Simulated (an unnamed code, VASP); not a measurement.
**Li2BeGeTe4: VASP beside the unnamed code**

Contents of POSCAR:

```
Li2BeGeTe4
1.0
   -2.9521688566      2.9521688566      6.5632675568
    2.9521688566     -2.9521688566      6.5632675568
    2.9521688566      2.9521688566     -6.5632675568
Li Be Ge Te
2 1 1 4
Direct
    0.7500000000      0.2500000000      0.5000000000
    0.2500000000      0.7500000000      0.5000000000
    0.0000000000      0.0000000000      0.0000000000
    0.5000000000      0.5000000000      0.0000000000
    0.8754050380      0.8754050380      0.5199010201
    0.1245949620      0.6444959820      0.0000000000
    0.6444959820      0.1245949620      0.0000000000
    0.3555040180      0.3555040180      0.4800989799
```

The input INCAR.step1:

```
SYSTEM = Li2BeGeTe4
  ALGO = Normal
  EDIFF = 1E-4
  ENCUT = 520
  GGA = PE
  ISMEAR = 0
  LASPH = .TRUE.
  LCHARG = .FALSE.
  LREAL = .FALSE.
  LWAVE = .TRUE.
  NBANDS = 33
  NELM = 100
  PREC = Accurate
  SIGMA = 0.01
```

INCAR.step2

```
SYSTEM = Li2BeGeTe4
  ALGO = Normal
  EDIFF = 1E-6
  ENCUT = 520
  ISIF = 2
  ISMEAR = 0
  ISTART = 1
  LASPH = .TRUE.
  LCHARG = .FALSE.
  LMIXTAU = .TRUE.
  LREAL = .FALSE.
  LWAVE = .FALSE.
  METAGGA = R2SCAN
  NBANDS = 33
  NELM = 100
  PREC = Accurate
  SIGMA = 0.01
```

The input KPOINTS:

```
k-points
0
G
  6 6 6
  0 0 0
```

Input for the unnamed code:

```yaml
crystal:
  lattice:
    - [-2.9521688566, 2.9521688566, 6.5632675568]
    - [2.9521688566, -2.9521688566, 6.5632675568]
    - [2.9521688566, 2.9521688566, -6.5632675568]
  atoms:
    - { symbol: Li, position: [0.75, 0.25, 0.5] }
    - { symbol: Li, position: [0.25, 0.75, 0.5] }
    - { symbol: Be, position: [0.0, 0.0, 0.0] }
    - { symbol: Ge, position: [0.5, 0.5, 0.0] }
    - { symbol: Te, position: [0.875405038, 0.875405038, 0.5199010201] }
    - { symbol: Te, position: [0.124594962, 0.644495982, 0.0] }
    - { symbol: Te, position: [0.644495982, 0.124594962, 0.0] }
    - { symbol: Te, position: [0.355504018, 0.355504018, 0.4800989799] }
kpoints:
  mp_grid: { grid: [6, 6, 6] }
hamiltonian:
  xc: r2scan
scf:
  occupations: { method: fixed }
  n_extra_bands: 6
output:
  forces: true
  stress: true
  eigenvalues: true
```

Alike in both runs: task single point; functional r2SCAN; k mesh 6 × 6 × 6; no spin polarisation.

|  | VASP | unnamed code |
| --- | --- | --- |
| version | VASP 6.6.1 | unnamed code |
| potentials or method | VASP PAW PBE potentials, release 64 (Li_sv, Be, Ge_d, Te) | plane waves, PAW |
| plane-wave cutoff (eV) | 520 | 500 |
| occupations | gaussian, width 0.01 eV | fixed |
| valence electrons in the cell | 46 | 86 |

VASP gave:

```
gap on the k mesh at the Fermi level (eV) : 0.40
rms of the force components (eV/Å)        : 0.044
```

**Question.** Estimate the unnamed code's values.

**Answer.** gap on the k mesh at the Fermi level (eV): 0.42; rms of the force components (eV/Å): 0.050.

VASP's potentials were made for PBE, not for r2SCAN. Atom by atom the forces differ by 0.007 eV/Å (rms over components). VASP's potentials hold 46 valence electrons a cell and the unnamed code's 86, so a difference there can come from the potentials and not from the codes.

Spin-orbit coupling is off throughout. Noted on VASP's run: the cutoff is under 1.25 times that of the potentials, so the pressure is a little rough.

Time and hardware:

|  | VASP | unnamed code |
| --- | --- | --- |
| wall time | not given | 68 s |
| run on | 1 core | 2 threads |
| processor | Intel Xeon 6975P-C (Granite Rapids) | Arm Neoverse N1 |
| launch command | `mpirun -np 1 vasp_std > vasp.out` | `dft run input.yaml --threads 2 --pin off --max-ram 3686MiB --backend cpu --events-out ev --progress --plain --runs-dir out` |

Each run was timed once on a host shared with other jobs, which can slow it. A run may also have computed things that aren't shown. The unnamed code was a development build.
